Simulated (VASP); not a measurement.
# Cr (I4_1/amd) in VASP: notebook, part 2 of 2

VASP 6.6.1.

## Step 3: Single point, PBE, collinear spin, ferromagnetic start (11.12 Å³/atom)

This run uses another cell than the first one, of 11.12 Å³/atom.

INCAR

```
SYSTEM = Cr
PREC     = Accurate       ! precision mode
ENCUT    = 520            ! plane-wave cutoff, eV
EDIFF    = 1E-7           ! SCF threshold, eV
ISMEAR   = -1             ! smearing method
SIGMA    = 0.1            ! smearing width, eV
LREAL    = .FALSE.        ! projectors in reciprocal space
LASPH    = .TRUE.         ! aspherical terms in the spheres
NELM     = 150            ! most SCF steps
ALGO     = Normal         ! electronic algorithm
ISIF     = 2              ! what is computed and relaxed
LWAVE    = .FALSE.        ! write WAVECAR
LCHARG   = .FALSE.        ! write CHGCAR
ISPIN    = 2              ! spin polarisation
MAGMOM   = 2 2            ! initial moments
LORBIT   = 11             ! projections on sites
LMAXMIX  = 4              ! l up to which the mixer works
GGA      = PE             ! functional
NBANDS   = 23             ! bands
```

KPOINTS

```
regular mesh
0
G
  17 17 17
  0 0 0
```

POSCAR

```
Cr
1.0
   -2.1740441371      2.1740441371      1.1766754801
    2.1740441371     -2.1740441371      1.1766754801
    2.1740441371      2.1740441371     -1.1766754801
Cr
2
Direct
   -0.3750000000     -0.1250000000     -0.2500000000
    0.3750000000      0.1250000000      0.2500000000
```

Potentials or basis: VASP PAW PBE potentials, release 64 (Cr_pv).

The run is started by

```bash
> cat potpaw_PBE.64/Cr_pv/POTCAR > POTCAR
> mpirun -np 1 vasp_std > vasp.out
```

OUTCAR:

```text
SYSTEM = Cr
   PREC = Accurate
   ENCUT = 520
   EDIFF = 1E-7
   ISMEAR = -1
   LREAL = .FALSE.
   LASPH = .TRUE.
   NELM = 150
   ISIF = 2
   ISPIN = 2
   LORBIT = 11
   GGA = PE

 ion  position               nearest neighbor table
   1  0.625  0.875  0.750-   2 2.25   2 2.25   2 2.25   2 2.25   2 2.80   2 2.80   2 2.80   2 2.80

   2  0.375  0.125  0.250-   1 2.25   1 2.25   1 2.25   1 2.25   1 2.80   1 2.80   1 2.80   1 2.80

  LATTYP: Found a body centered tetragonal cell.
 ALAT       =     4.3480882742
 C/A-ratio  =     0.5412380825

  Lattice vectors:

 A1 = (  -2.1740441371,   2.1740441371,   1.1766754801)
 A2 = (   2.1740441371,  -2.1740441371,   1.1766754801)
 A3 = (   2.1740441371,   2.1740441371,  -1.1766754801)

Analysis of symmetry for initial positions (statically):
=====================================================================
 Subroutine PRICEL returns:
 Original cell was already a primitive cell.

 Routine SETGRP: Setting up the symmetry group for a
 body centered tetragonal supercell.

 Subroutine GETGRP returns: Found 16 space group operations
 (whereof  4 operations were pure point group operations)
 out of a pool of 16 trial point group operations.

The static configuration has the point symmetry C_2h.
 The point group associated with its full space group is D_4h.

Analysis of symmetry for dynamics (positions and initial velocities):
=====================================================================
 Subroutine PRICEL returns:
 Original cell was already a primitive cell.

 Routine SETGRP: Setting up the symmetry group for a
 body centered tetragonal supercell.

 Subroutine GETGRP returns: Found 16 space group operations
 (whereof  4 operations were pure point group operations)
 out of a pool of 16 trial point group operations.

The dynamic configuration has the point symmetry C_2h.
 The point group associated with its full space group is D_4h.

Analysis of structural, dynamic, and magnetic symmetry:
=====================================================================
[... 155 lines left out ...]
  ---------------------------------------------------
  free energy    TOTEN  =       -17.43468365 eV

  energy without entropy =      -17.35598879  energy(sigma->0) =      -17.39533622

 E-fermi :  11.6672     XC(G=0): -13.7963

 val. band max:       11.6652565571   @ k =  -0.2353   0.4706   0.1765
 cond. band min:      11.6736366796   @ k =  -0.2941  -0.4118   0.1765
 fundamental gap:      0.0083801225
 Fermi energy:        11.6672284715

 spin component 1

 k-point     1 :       0.0000    0.0000    0.0000
  band No.  band energies     occupation
      1     -31.9036      1.00000
      2     -31.9036      1.00000
      3     -30.8256      1.00000
      4     -30.8118      1.00000
      5     -30.7394      1.00000
      6     -30.7394      1.00000
[... 613 lines left out ...]
     22      27.0074      0.00000
     23      30.9425      0.00000

 [... further k-points ...]

 spin component 2

 k-point     1 :       0.0000    0.0000    0.0000
  band No.  band energies     occupation
      1     -31.9036      1.00000
      2     -31.9036      1.00000
      3     -30.8256      1.00000
      4     -30.8118      1.00000
      5     -30.7394      1.00000
      6     -30.7394      1.00000
[... 613 lines left out ...]
     22      27.0074      0.00000
     23      30.9425      0.00000

 [... further k-points ...]

------------------------ aborting loop because EDIFF is reached ----------------------------------------

  FORCE on cell =-STRESS in cart. coord.  units (eV):
  Direction    XX          YY          ZZ          XY          YZ          ZX
  --------------------------------------------------------------------------------------
  -------------------------------------------------------------------------------------
  Total        3.7304362      3.7304362      3.6799680      0.0000000     -0.0000000     -0.0000000
  in kB      268.6685278    268.6685278    265.0337689      0.0000000     -0.0000000     -0.0000000
  external PRESSURE =     267.4569415 kB  Pullay stress =       0.0000000 kB

 VOLUME and BASIS-vectors are now :
 -----------------------------------------------------------------------------
  energy-cutoff  :      520.00
  volume of cell :       22.25
      direct lattice vectors                 reciprocal lattice vectors
    -2.174044137  2.174044137  1.176675480     0.000000000  0.229986131  0.424925996
     2.174044137 -2.174044137  1.176675480     0.229986131  0.000000000  0.424925996
     2.174044137  2.174044137 -1.176675480     0.229986131  0.229986131  0.000000000

 POSITION                                       TOTAL-FORCE (eV/Angst)
 -----------------------------------------------------------------------------------
      2.17404      1.08702      0.88251         0.000000      0.000000      0.000000
      0.00000      1.08702      0.29417        -0.000000     -0.000000     -0.000000
 -----------------------------------------------------------------------------------
    total drift:                               -0.000000      0.000000      0.000000

  FREE ENERGIE OF THE ION-ELECTRON SYSTEM (eV)
  ---------------------------------------------------
  free  energy   TOTEN  =       -17.4346836521 eV

  energy  without entropy=      -17.3559887919  energy(sigma->0) =      -17.39533622

 total charge

# of ion       s       p       d       tot
------------------------------------------
    1        0.462   6.379   4.462  11.302
    2        0.462   6.379   4.462  11.302
--------------------------------------------------
tot          0.923  12.758   8.923  22.605

 magnetization (x)

# of ion       s       p       d       tot
------------------------------------------
    1        0.000   0.000   0.000   0.000
    2        0.000   0.000   0.000   0.000
--------------------------------------------------
tot          0.000   0.000   0.000   0.000
```

Wall time 3.6 min (1 thread of Intel Xeon (Emerald Rapids), shared host); peak memory 0.37 GiB.

Results:

```yaml
Free_energy: -17.4347 eV
Pressure: 26.7 GPa
Band_gap_on_the_k_mesh: zero (filled and empty bands overlap)
Net_moment: 0.00 μB per cell
Valence_electrons_inside_the_program's_atomic_spheres: Cr 11.30
```

Stress tensor (GPa, compression positive):
```
26.87  0.00  0.00
 0.00 26.87  0.00
 0.00  0.00 26.50
```

Levels at points of the mesh, in eV from the Fermi level:
Spin up:
| k point | band 9 | band 10 | band 11 | band 12 | band 13 | band 14 | band 15 | band 16 |
| --- | --- | --- | --- | --- | --- | --- | --- | --- |
| (0.00, 0.00, 0.00) | -3.17 | -2.66 | -2.03 | 1.18 | 1.18 | 1.23 | 1.23 | 2.88 |
Spin down:
```
           k point  band 8  band 9  band 10  band 11  band 12  band 13  band 14  band 15  band 16  band 17
(0.00, 0.00, 0.00)   -5.21   -3.17    -2.66    -2.03     1.18     1.18     1.23     1.23     2.88     3.85
```

Caveat: the cell stands under pressure; an empty level that is flat over the whole mesh can mark a ghost state of the potentials, or a narrow d or f band; the moments typed at the start vanished in this run.
